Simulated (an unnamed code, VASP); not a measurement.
# CsMn in VASP and in the unnamed code

INCAR

```
ALGO     = Normal         # electronic algorithm
EDIFF    = 1E-7           # SCF threshold, eV
EDIFFG   = -0.04          # ionic threshold
ENCUT    = 680            # plane-wave cutoff, eV
GGA      = PE             # functional
GGA_COMPAT= F            
IBRION   = 2              # ionic algorithm
ISIF     = 3              # what is computed and relaxed
ISMEAR   = 0              # smearing method
ISPIN    = 2              # spin polarisation
LASPH    = T              # aspherical terms in the spheres
LCHARG   = F              # write CHGCAR
LMAXMIX  = 4              # l up to which the mixer works
LORBIT   = 11             # projections on sites
LREAL    = F              # projectors in reciprocal space
LWAVE    = F              # write WAVECAR
MAGMOM   = 0 4.61         # initial moments
NELM     = 200            # most SCF steps
NELMIN   = 4            
NSW      = 90             # ionic steps
PREC     = Accurate       # precision mode
SIGMA    = 0.1            # smearing width, eV
```

KPOINTS

```
k-points
0
Gamma
  4 4 4
```

The input POSCAR:

```
CsMn
1.0
    3.9160038254      0.0000000000      0.0000000000
    0.0000000000      3.9160038254      0.0000000000
    0.0000000000      0.0000000000      3.9160038254
Cs Mn
1 1
Direct
    0.0000000000      0.0000000000      0.0000000000
    0.5000000000      0.5000000000      0.5000000000
```

Input for the unnamed code:

```yaml
crystal:
  lattice:
    - [3.9160038254, 0.0, 0.0]
    - [0.0, 3.9160038254, 0.0]
    - [0.0, 0.0, 3.9160038254]
  atoms:
    - { symbol: Cs, position: [0.0, 0.0, 0.0] }
    - { symbol: Mn, position: [0.5, 0.5, 0.5], spin: 4.61 }
basis:
  ecutwfc: 420
kpoints:
  mp_grid: { grid: [4, 4, 4] }
hamiltonian:
  xc: pbe
scf:
  occupations: { method: gaussian, width: 0.1 }
  lower_state_search: "off"
output:
  forces: true
  stress: true
  eigenvalues: true
  populations: true
magnetization:
  spin_polarized: true
relax:
  adjacent_minimum: "off"
  f_tol: 0.04
  max_steps: 70
  cell: { stress_tol: 0.4 }
```

Alike in both runs: task relaxation of cell and atoms; functional PBE; k mesh 4 × 4 × 4; occupations gaussian, width 0.1 eV; collinear spin.

|  | VASP | unnamed code |
| --- | --- | --- |
| version | VASP 6.6.1 | unnamed code |
| potentials or method | VASP PAW PBE potentials, release 64 (Cs_sv, Mn_sv) | scalar-relativistic, plane waves, PAW |
| plane-wave cutoff (eV) | 680 | 420 |
| valence electrons in the cell | 24 | 24 |

The unnamed code gave:

| Property | Result |
| --- | --- |
| gap on the k mesh at the Fermi level, each at its own relaxed structure (eV) | none |
| net moment per atom (μB) | 2.26 |
| size of the moment on the site where the two differ most (μB) | 4.59 |
| relaxed volume (Å³/atom) | 47.70 |
| relaxed length of the cell vector where the two differ most in proportion (Å) | 4.569 |

Problem. Which values does VASP return?

Solution. gap on the k mesh at the Fermi level, each at its own relaxed structure (eV): none; net moment per atom (μB): 2.17; size of the moment on the site where the two differ most (μB): 3.98; relaxed volume (Å³/atom): 43.23; relaxed length of the cell vector where the two differ most in proportion (Å): 4.422.

Site moments also hang on the region over which each program counts them. A gap of «none» marks a metal or a gap that the smearing closes.

The k mesh is coarse, so the values compare programs but aren't converged. Spin-orbit coupling is off throughout. Noted on VASP's run: the volume moved by over 15 %.

Time and hardware:

- unnamed code: 21 s of wall time on 1 thread of an Arm Neoverse V1, started by `dft run input.yaml --threads 1 --pin off --max-ram 2560MiB --backend cpu --events-out ev --progress --plain --runs-dir out`.

Each time is that of a single run on a shared host, so it is rough. The unnamed code's time covers its whole relaxation, of 9 steps. The unnamed code was a development build.
